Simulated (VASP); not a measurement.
Set up this calculation in VASP 6.6.1, as the native input.

| Quantity | Value |
| --- | --- |
| Task | single point |
| Functional | PBE |
| Potentials or basis | VASP PAW PBE potentials, release 64 (In_d, Se) |
| Cutoff | 520 eV |
| k mesh | 6 × 6 × 6 |
| Occupations | fermi-dirac, width 0.05 eV |
| Spin | no spin polarisation |
| Dipole correction | no |
| Further INCAR settings | ALGO = Normal; EDIFF = 1e-07; NBANDS = 27 |

The structure of InSe lies in POSCAR:

```
InSe
1.0
    2.0000000000      1.1547005384      8.4400000000
   -2.0000000000      1.1547005384      8.4400000000
    0.0000000000     -2.3094010768      8.4400000000
In Se
2 2
Direct
    0.8886000000      0.8886000000      0.8886000000
    0.0000000000      0.0000000000      0.0000000000
    0.1719000000      0.1719000000      0.1719000000
    0.3835000000      0.3835000000      0.3835000000
```

One way to write it, as run:

INCAR

```
  PREC = Accurate
  ENCUT = 520
  EDIFF = 1E-7
  ISMEAR = -1
  SIGMA = 0.05
  LREAL = F
  LASPH = T
  NELM = 60
  ALGO = Normal
  ISIF = 2
  LWAVE = F
  LCHARG = T
  GGA = PE
  LELF = T
  LVHAR = T
  NBANDS = 27
```

KPOINTS

```
Automatic mesh
0
Gamma
  6 6 6
```

Potentials or basis: VASP PAW PBE potentials, release 64 (In_d, Se).

Launch:

```sh
$ cat potpaw_PBE.64/In_d/POTCAR potpaw_PBE.64/Se/POTCAR > POTCAR
$ mpirun -np 1 vasp_std > vasp.out
```

It gave:

```yaml
Pressure: 2.8 GPa
Largest_force: 0.379 eV/Å
Band_gap_on_the_k_mesh: 0.43 eV
```

Caveat: spin-orbit coupling is left out, which moves the levels of the heavy elements.

Run time: 4.9 min on 1 thread of Intel(R) Xeon(R) 6975P-C (Granite Rapids) (shared host), peak memory 0.67 GiB.
